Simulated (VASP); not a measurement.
# Al3Si2F (R-3m) in VASP: relaxation of cell and atoms with PBE

Aim: the relaxation of cell and atoms of Al3Si2F with PBE.

All numbers are computed with VASP 6.6.1; they aren't measurements. Logs are shortened: lines on timing, memory, paths and dates and some standing lists are left out, and cuts for length are marked.

## 1. The cell of the first run

It takes space group R-3m (No. 166, trigonal). The conventional cell has a = 4.952 Å, b = 4.952 Å, c = 12.599 Å, α = 90.00°, β = 90.00°, γ = 120.00°. Within 3.3 Å of Al (site symmetry 2/m) lie 4 Al at 2.48 Å and 2 F at 2.54 Å and 6 Si at 2.93 to 2.99 Å. Within 3.8 Å of Si (site symmetry 3m) lie 3 F at 2.91 Å and 9 Al at 2.93 to 2.99 Å and 4 Si at 3.05 to 3.14 Å. Within 3.4 Å of F (site symmetry -3m) lie 6 Al at 2.54 Å and 6 Si at 2.91 Å.

The cell was generated, and may not be a known phase.

## 2. Relaxation of cell and atoms, PBE

INCAR

```
PREC     = Accurate       # precision mode
ENCUT    = 600            # plane-wave cutoff, eV
EDIFF    = 1E-7           # SCF threshold, eV
ISMEAR   = 0              # smearing method
SIGMA    = 0.15           # smearing width, eV
LREAL    = F              # projectors in reciprocal space
LASPH    = T              # aspherical terms in the spheres
NELM     = 120            # most SCF steps
ALGO     = Normal         # electronic algorithm
ISIF     = 3              # what is computed and relaxed
LWAVE    = F              # write WAVECAR
LCHARG   = F              # write CHGCAR
GGA      = PE             # functional
IBRION   = 2              # ionic algorithm
NSW      = 36             # ionic steps
EDIFFG   = -0.08          # ionic threshold
GGA_COMPAT= F            
NELMIN   = 4
```

KPOINTS

```
regular mesh
0
Gamma
  3 3 3
```

POSCAR

```
Al3Si2F
1.0
    2.4761333800      1.4295962700      4.1997726200
   -2.4761333800      1.4295962700      4.1997726200
    0.0000000000     -2.8591925400      4.1997726200
Al Si F
3 2 1
Direct
    0.0000000000      0.5000000000      0.5000000000
    0.5000000000      0.0000000000      0.5000000000
    0.5000000000      0.5000000000      0.0000000000
    0.1246170000      0.1246170000      0.1246170000
    0.8753830000      0.8753830000      0.8753830000
    0.5000000000      0.5000000000      0.5000000000
```

Potentials or basis: VASP PAW PBE potentials, release 64 (Al, Si, F).

On the command line:

```sh
cat potpaw_PBE.64/Al/POTCAR potpaw_PBE.64/Si/POTCAR potpaw_PBE.64/F/POTCAR > POTCAR
mpirun -np 1 vasp_std > vasp.out
```

OUTCAR:

```text
PREC = Accurate
   ENCUT = 600
   EDIFF = 1E-7
   ISMEAR = 0
   LREAL = F
   LASPH = T
   NELM = 120
   ISIF = 3
   GGA = PE
   IBRION = 2
   NSW = 36
   EDIFFG = -0.08
   NELMIN = 4

 ion  position               nearest neighbor table
   1  0.000  0.500  0.500-   3 2.48   3 2.48   2 2.48   2 2.48   6 2.54   6 2.54   5 2.93   4 2.93
                             5 2.93   4 2.93   4 2.99   5 2.99
   2  0.500  0.000  0.500-   3 2.48   3 2.48   1 2.48   1 2.48   6 2.54   6 2.54   4 2.93   5 2.93
                             4 2.93   5 2.93   4 2.99   5 2.99
   3  0.500  0.500  0.000-   1 2.48   2 2.48   2 2.48   1 2.48   6 2.54   6 2.54   4 2.93   5 2.93
                             4 2.93   5 2.93   4 2.99   5 2.99
   4  0.125  0.125  0.125-   1 2.93   2 2.93   1 2.93   2 2.93   3 2.93   3 2.93   3 2.99   2 2.99
                             1 2.99   5 3.05   5 3.05   5 3.05   5 3.14
   5  0.875  0.875  0.875-   2 2.93   1 2.93   1 2.93   2 2.93   3 2.93   3 2.93   3 2.99   2 2.99
                             1 2.99   4 3.05   4 3.05   4 3.05   4 3.14
   6  0.500  0.500  0.500-   3 2.54   3 2.54   1 2.54   2 2.54   2 2.54   1 2.54

  LATTYP: Found a trigonal (rhomboedric) cell.
 ALAT       =     5.0806566574
 COS(alpha) =     0.5249510404

  Lattice vectors:

 A1 = (   2.4761333800,   1.4295962700,   4.1997726200)
 A2 = (  -2.4761333800,   1.4295962700,   4.1997726200)
 A3 = (   0.0000000000,  -2.8591925400,   4.1997726200)

Analysis of symmetry for initial positions (statically):
=====================================================================
 Subroutine PRICEL returns:
 Original cell was already a primitive cell.

 Routine SETGRP: Setting up the symmetry group for a
 trigonal (rhombohedral) supercell.

 Subroutine GETGRP returns: Found 12 space group operations
 (whereof 12 operations were pure point group operations)
 out of a pool of 12 trial point group operations.

The static configuration has the point symmetry D_3d.

Analysis of symmetry for dynamics (positions and initial velocities):
=====================================================================
 Subroutine PRICEL returns:
 Original cell was already a primitive cell.

 Routine SETGRP: Setting up the symmetry group for a
 trigonal (rhombohedral) supercell.

 Subroutine GETGRP returns: Found 12 space group operations
 (whereof 12 operations were pure point group operations)
 out of a pool of 12 trial point group operations.

The dynamic configuration has the point symmetry D_3d.

 Subroutine INISYM returns: Found 12 space group operations
 (whereof 12 operations are pure point group operations),
 and found     1 'primitive' translations

[... 104 lines left out ...]
  volume/ion in A,a.u.               =      14.87       100.33
  Fermi-wavevector in a.u.,A,eV,Ry     =   1.056875  1.997205 15.197509  1.116985
  Thomas-Fermi vector in A             =   2.192127
   LORBIT       =      0    0 simple, 1 ext, 2 COOP (PROOUT), +10 PAW based schemes
   GGA     = PE    functional components
   LHFCALC =     F    Hartree Fock is set to
   AEXX    =    0.0000 exact exchange contribution
   IVDW    =     0    specifies the selected vdW correction
   LEPSILON=     F    determine dielectric tensor
   LRPA    =     F    only Hartree local field effects (RPA)
 conjugate gradient relaxation of ions
 non-spin polarized calculation
 Gauss-broadening in eV      SIGMA  =   0.15
  energy-cutoff  :      600.00
  volume of cell :       89.20
 maximum number of plane-waves:      2985
 NGX is ok and might be reduce to    42

--------------------------------------- Ionic step        1  -------------------------------------------

 number of electron      23.9999997 magnetization

 Free energy of the ion-electron system (eV)
  ---------------------------------------------------
  ext. energy  EPLUGINS =         0.00000000
  ---------------------------------------------------
  free energy    TOTEN  =       -22.86693897 eV

  energy without entropy =      -22.82232781  energy(sigma->0) =      -22.84463339

------------------------ aborting loop because EDIFF is reached ----------------------------------------

  FORCE on cell =-STRESS in cart. coord.  units (eV):
  Direction    XX          YY          ZZ          XY          YZ          ZX
  --------------------------------------------------------------------------------------
  -------------------------------------------------------------------------------------
  Total        6.2172880      6.2172880      1.8052092      0.0000000      0.0000000      0.0000000
  in kB      111.6727209    111.6727204     32.4245269      0.0000000      0.0000000      0.0000000
  external PRESSURE =      85.2566561 kB  Pullay stress =       0.0000000 kB
[... 101 lines left out ...]
  FREE ENERGIE OF THE ION-ELECTRON SYSTEM (eV)
  ---------------------------------------------------
  free  energy   TOTEN  =       -23.1760433008 eV

  energy  without entropy=      -23.1339473037  energy(sigma->0) =      -23.15499530

 E-fermi :  10.7400     XC(G=0): -11.0885

 val. band max:       10.7058430499   @ k =   0.0000   0.0000   0.0000
 cond. band min:      10.8452700899   @ k =  -0.3333   0.3333   0.0000
 fundamental gap:      0.1394270401
 Fermi energy:        10.7399941486

 k-point     1 :       0.0000    0.0000    0.0000
  band No.  band energies     occupation
      1     -18.2785      2.00000
      2      -2.7586      2.00000
      3      -0.9913      2.00000
      4      -0.5355      2.00000
      5      -0.5355      2.00000
      6       4.9304      2.00000
[... 91 lines left out ...]
      3      -1.1413      2.00000
      4      -0.9750      2.00000
      5      -0.0864      2.00000
      6       2.8462      2.00000
[... 8 lines left out ...]
     15      12.5841      0.00000
     16      14.7332      0.00000

[... ionic steps 4 to 17 ...]

--------------------------------------- Ionic step       18  -------------------------------------------

 number of electron      24.0000010 magnetization

------------------------ aborting loop because EDIFF is reached ----------------------------------------
[... 75 lines left out ...]
--------------------------------------- Ionic step       20  -------------------------------------------

 number of electron      24.0000010 magnetization

 Free energy of the ion-electron system (eV)
  ---------------------------------------------------
  ext. energy  EPLUGINS =         0.00000000
  ---------------------------------------------------
  free energy    TOTEN  =       -24.91842485 eV

  energy without entropy =      -24.88611930  energy(sigma->0) =      -24.90227208

 E-fermi :   7.3315     XC(G=0): -10.1452

 val. band max:        7.2507852558   @ k =  -0.3333   0.3333   0.0000
 cond. band min:       7.3609437537   @ k =  -0.3333   0.3333   0.3333
 fundamental gap:      0.1101584979
 Fermi energy:         7.3315228052

 k-point     1 :       0.0000    0.0000    0.0000
  band No.  band energies     occupation
      1     -18.5270      2.00000
      2      -3.8369      2.00000
      3      -1.3834      2.00000
      4      -0.5953      2.00000
      5      -0.5953      2.00000
      6       1.1895      2.00000
[... 136 lines left out ...]
  FREE ENERGIE OF THE ION-ELECTRON SYSTEM (eV)
  ---------------------------------------------------
  free  energy   TOTEN  =       -24.9184248476 eV

  energy  without entropy=      -24.8861193033  energy(sigma->0) =      -24.90227208

 reached required accuracy - stopping structural energy minimisation
```

OSZICAR:

```text
N       E                     dE             d eps       ncg     rms          rms(c)
DAV:   1     0.800571838360E+02    0.80057E+02   -0.11351E+04   192   0.145E+03
DAV:   2    -0.164156762361E+02   -0.96473E+02   -0.94963E+02   240   0.200E+02
DAV:   3    -0.235730715650E+02   -0.71574E+01   -0.70962E+01   264   0.560E+01
[... 295 lines left out ...]
DAV:   5    -0.249184665999E+02    0.78277E-04   -0.18071E-03   272   0.443E-01    0.497E-02
DAV:   6    -0.249184218305E+02    0.44769E-04   -0.26608E-04   200   0.162E-01    0.137E-02
DAV:   7    -0.249184244736E+02   -0.26431E-05   -0.56690E-05   208   0.591E-02    0.643E-03
DAV:   8    -0.249184248140E+02   -0.34039E-06   -0.14693E-06   224   0.118E-02    0.372E-03
DAV:   9    -0.249184248476E+02   -0.33595E-07   -0.14890E-07   112   0.238E-03
  20 F= -.24918425E+02 E0= -.24902272E+02  d E =-.113871E-01
```

CONTCAR:

```text
Al3Si2F
   1.00000000000000
     2.9825439222730727    1.7219725306131477    3.1238366192968119
    -2.9825439222730727    1.7219725306131477    3.1238366192968119
     0.0000000000000000   -3.4439450612262954    3.1238366192968119
  Al              Si              F
     3     2     1
Direct
     1.0000000000000000    0.5000000000000000    0.5000000000000000
     0.5000000000000000    1.0000000000000000    0.5000000000000000
     0.5000000000000000    0.5000000000000000    0.0000000000000000
     0.1371476871434620    0.1371476871434620    0.1371476871434620
     0.8628523128565381    0.8628523128565381    0.8628523128565381
     0.5000000000000000    0.5000000000000000    0.5000000000000000

  0.00000000E+00  0.00000000E+00  0.00000000E+00
  0.00000000E+00  0.00000000E+00  0.00000000E+00
  0.00000000E+00  0.00000000E+00  0.00000000E+00
  0.00000000E+00  0.00000000E+00  0.00000000E+00
  0.00000000E+00  0.00000000E+00  0.00000000E+00
  0.00000000E+00  0.00000000E+00  0.00000000E+00
```

It took 11 min on 1 thread of Intel Xeon 8481C, shared host; peak memory 0.27 GiB.

Results:

- Free energy: -24.9184 eV
- Relaxed volume: 16.04 Å³/atom
- Relaxed cell: a = 4.650 Å, b = 4.650 Å, c = 4.650 Å, α = 79.80°, β = 79.80°, γ = 79.80°
- Space group after relaxing (to 0.1 Å): R-3m (No. 166)
- Pressure after relaxing: 0.1 GPa
- Largest force after relaxing: 0.055 eV/Å
- Band gap on the k mesh: zero (bands 12 and 13 overlap by 1.12 eV)

Forces on the atoms (eV/Å):
```
Al   0.000  0.000  0.000
Al   0.000  0.000  0.000
Al   0.000  0.000  0.000
Si   0.000  0.000  0.055
Si   0.000  0.000 -0.055
F    0.000  0.000  0.000
```

Final structure:
```
Al Si F
1.0
     2.98254    1.72197    3.12384
    -2.98254    1.72197    3.12384
     0.00000   -3.44395    3.12384
Al Si F
3 2 1
Direct
  0.00000 0.50000 0.50000
  0.50000 0.00000 0.50000
  0.50000 0.50000 0.00000
  0.13715 0.13715 0.13715
  0.86285 0.86285 0.86285
  0.50000 0.50000 0.50000
```

Caveat: the k points lie up to 0.46 Å⁻¹ apart in the final cell, too coarse for converged energies and pressures of a metal; the relaxation stopped at a loose force limit of 0.08 eV/Å, so its end isn't a converged minimum.

The gap in the log of VASP goes by the Fermi energy; the results here count the filled bands.